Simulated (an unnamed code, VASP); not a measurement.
# Cu: VASP beside the unnamed code

INCAR

```
SYSTEM = Cu
  PREC = Accurate
  ENCUT = 520
  EDIFF = 1E-7
  ISMEAR = 0
  SIGMA = 0.15
  LREAL = .False.
  LASPH = .True.
  NELM = 100
  ALGO = Fast
  ISIF = 2
  LWAVE = .False.
  LCHARG = .False.
  GGA = PS
  NBANDS = 54
```

The input KPOINTS:

```
regular mesh
0
Gamma
  17 17 3
  0 0 0
```

The input POSCAR:

```
Cu
1.0
   -2.5195435222      0.0000000000      0.0000000000
   -1.2597717611     -2.1819886961      0.0000000000
    0.0000000000      0.0000000000     18.6659939893
Cu
8
Direct
    0.0000000000      0.0000000000      0.8270049467
    0.0000000000      0.0000000000      0.3859356418
    0.3333333333      0.3333333333      0.0551336631
    0.3333333333      0.3333333333      0.4962029680
    1.0000000000      1.0000000000      0.1654009893
    1.0000000000      1.0000000000      0.6064702943
    0.6666666667      0.6666666667      0.2756683156
    0.6666666667      0.6666666667      0.7167376205
```

Input for the unnamed code:

```yaml
crystal:
  lattice:
    - [-2.5195435222, 0.0, 0.0]
    - [-1.2597717611, -2.1819886961, 0.0]
    - [0.0, 0.0, 18.6659939893]
  atoms:
    - { symbol: Cu, position: [0.0, 0.0, 0.8270049467] }
    - { symbol: Cu, position: [0.0, 0.0, 0.3859356418] }
    - { symbol: Cu, position: [0.3333333333, 0.3333333333, 0.0551336631] }
    - { symbol: Cu, position: [0.3333333333, 0.3333333333, 0.496202968] }
    - { symbol: Cu, position: [1.0, 1.0, 0.1654009893] }
    - { symbol: Cu, position: [1.0, 1.0, 0.6064702943] }
    - { symbol: Cu, position: [0.6666666667, 0.6666666667, 0.2756683156] }
    - { symbol: Cu, position: [0.6666666667, 0.6666666667, 0.7167376205] }
basis:
  ecutwfc: 520.0
kpoints:
  mp_grid: { grid: [17, 17, 3] }
hamiltonian:
  xc: pbesol
  pseudopotentials: { kind: paw, paw: { folder: soft_1 } }
scf:
  occupations: { method: gaussian, width: 0.15 }
output:
  forces: true
  stress: true
  eigenvalues: true
```

Alike in both runs: task single point; functional PBEsol; k mesh 17 × 17 × 3; occupations gaussian, width 0.15 eV; no spin polarisation.

|  | VASP | unnamed code |
| --- | --- | --- |
| version | VASP 6.6.1 | unnamed code |
| potentials or method | VASP PAW PBE potentials, release 64 (Cu) | scalar-relativistic, plane waves, PAW |
| plane-wave cutoff (eV) | 520 | 520 |
| valence electrons in the cell | 88 | 152 |

VASP gave:

- gap on the k mesh at the Fermi level (eV): none
- pressure (GPa): -1.4
- traceless stress, the component that is largest in VASP (GPa): 0.69
- rms of the force components (eV/Å): 0.038

Estimate the unnamed code's values.

gap on the k mesh at the Fermi level (eV): none; pressure (GPa): -2.0; traceless stress, the component that is largest in VASP (GPa): 0.77; rms of the force components (eV/Å): 0.033.

VASP's potentials were made for PBE, not for PBEsol, and the unnamed code warns of the same on its side. Atom by atom the forces differ by 0.008 eV/Å (rms over components). A gap of «none» marks a metal or a gap that the smearing closes. VASP's potentials hold 88 valence electrons a cell and the unnamed code's 152, so a difference there can come from the potentials and not from the codes.

Cost of the runs:

|  | VASP | unnamed code |
| --- | --- | --- |
| wall time | not given | 31 s |
| run on | 1 core | 4 threads |
| processor | Intel Xeon 6975P-C (Granite Rapids) | AMD EPYC 7R43 (Zen 3) |
| launch command | `mpirun -np 1 vasp_std > vasp.out` | `dft run input.yaml --threads 4 --pin off --max-ram 8192MiB --backend cpu --events-out ev --progress --plain --runs-dir out` |

Each time is that of a single run on a host shared with other jobs, which can slow it. A time includes anything else that the run computed. The unnamed code was a development build.
